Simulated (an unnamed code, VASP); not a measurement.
**Two plane-wave programs on Bi**

INCAR

```
ALGO = Normal
DIPOL = 0.5 0.5 0.455
EDIFF = 1E-7
ENCUT = 520
GGA = PE
IDIPOL = 3
ISIF = 2
ISMEAR = 0
IVDW = 12
KPAR = 2
LASPH = T
LCHARG = T
LDIPOL = T
LREAL = Auto
LVACPOTAV = T
LVHAR = T
LWAVE = F
NBANDS = 134
NELM = 100
PREC = Accurate
SIGMA = 0.1
```

The input KPOINTS:

```
k-points
0
Gamma
  3 3 1
```

POSCAR

```
Bi
1.0
    9.0651812798      0.0000000000      0.0000000000
   -4.5325906399      8.2023281398      0.0000000000
    0.0000000000      0.0000000000     23.8924415716
Bi
16
Direct
    0.4860765306      0.4721530611      0.3348339255
    0.4860765306      0.9721530611      0.3348339255
    0.9860765306      0.4721530611      0.3348339255
    0.9860765306      0.9721530611      0.3348339255
    0.6666057789      0.3332115579      0.4086748389
    0.6666057789      0.8332115579      0.4086748389
    0.1666057790      0.3332115579      0.4086748389
    0.1666057790      0.8332115579      0.4086748389
    0.8188916442      0.6403555359      0.5048245117
    0.8150421841      0.1387766067      0.5041104195
    0.3207505393      0.6419619361      0.5052204530
    0.3208967931      0.1398057378      0.5054063160
    0.9841157998      0.4701287643      0.5697224716
    0.9836418642      0.9737746718      0.5697295338
    0.4855858171      0.4725714456      0.5712426807
    0.4846729131      0.9717209830      0.5730330301
```

Input for the unnamed code:

```yaml
crystal:
  lattice:
    - [9.0651812798, 0.0, 0.0]
    - [-4.5325906399, 8.2023281398, 0.0]
    - [0.0, 0.0, 23.8924415716]
  atoms:
    - { symbol: Bi, position: [0.4860765306, 0.4721530611, 0.3348339255] }
    - { symbol: Bi, position: [0.4860765306, 0.9721530611, 0.3348339255] }
    - { symbol: Bi, position: [0.9860765306, 0.4721530611, 0.3348339255] }
    - { symbol: Bi, position: [0.9860765306, 0.9721530611, 0.3348339255] }
    - { symbol: Bi, position: [0.6666057789, 0.3332115579, 0.4086748389] }
    - { symbol: Bi, position: [0.6666057789, 0.8332115579, 0.4086748389] }
    - { symbol: Bi, position: [0.166605779, 0.3332115579, 0.4086748389] }
    - { symbol: Bi, position: [0.166605779, 0.8332115579, 0.4086748389] }
    - { symbol: Bi, position: [0.8188916442, 0.6403555359, 0.5048245117] }
    - { symbol: Bi, position: [0.8150421841, 0.1387766067, 0.5041104195] }
    - { symbol: Bi, position: [0.3207505393, 0.6419619361, 0.505220453] }
    - { symbol: Bi, position: [0.3208967931, 0.1398057378, 0.505406316] }
    - { symbol: Bi, position: [0.9841157998, 0.4701287643, 0.5697224716] }
    - { symbol: Bi, position: [0.9836418642, 0.9737746718, 0.5697295338] }
    - { symbol: Bi, position: [0.4855858171, 0.4725714456, 0.5712426807] }
    - { symbol: Bi, position: [0.4846729131, 0.971720983, 0.5730330301] }
basis:
  ecutwfc: 420
kpoints:
  mp_grid: { grid: [3, 3, 1] }
hamiltonian:
  xc: pbe
  dispersion: d3bj
scf:
  occupations: { method: gaussian, width: 0.1 }
output:
  forces: true
  eigenvalues: true
  write_density: true
  volumetric_format: npy
efield:
  axis: 3
  dipole_correction: true
  ramp_width: 0.04
```

Alike in both runs: task single point; functional PBE; dispersion D3(BJ); k mesh 3 × 3 × 1; occupations gaussian, width 0.1 eV; no spin polarisation.

```csv
,VASP,unnamed code
version,VASP 6.6.1,unnamed code
potentials or method,"VASP PAW PBE potentials, release 64 (Bi_d)","scalar-relativistic, plane waves, PAW"
plane-wave cutoff (eV),520,420
valence electrons in the cell,240,240
```

```tsv
	VASP	unnamed code	unnamed code less VASP
gap on the k mesh at the Fermi level (eV)	0.23	0.24	+0.003
least direct gap on the mesh (eV)	0.25	0.25	-0.004
rms of the force components (eV/Å)	0.340	0.339	-0.0009
```

Atom by atom the forces differ by 0.009 eV/Å (rms over components).

Spin-orbit coupling is off throughout.

Time and hardware:

- unnamed code: 22 s of wall time on 4 threads of an Intel Xeon Platinum 8488C (Sapphire Rapids), started by `dft run input.yaml --threads 4 --pin off --max-ram 12288MiB --backend cpu --events-out ev --progress --plain --runs-dir out`.

Each time is that of a single run on a shared host, so it is rough. A time includes anything else that the run computed. The unnamed code was a development build.
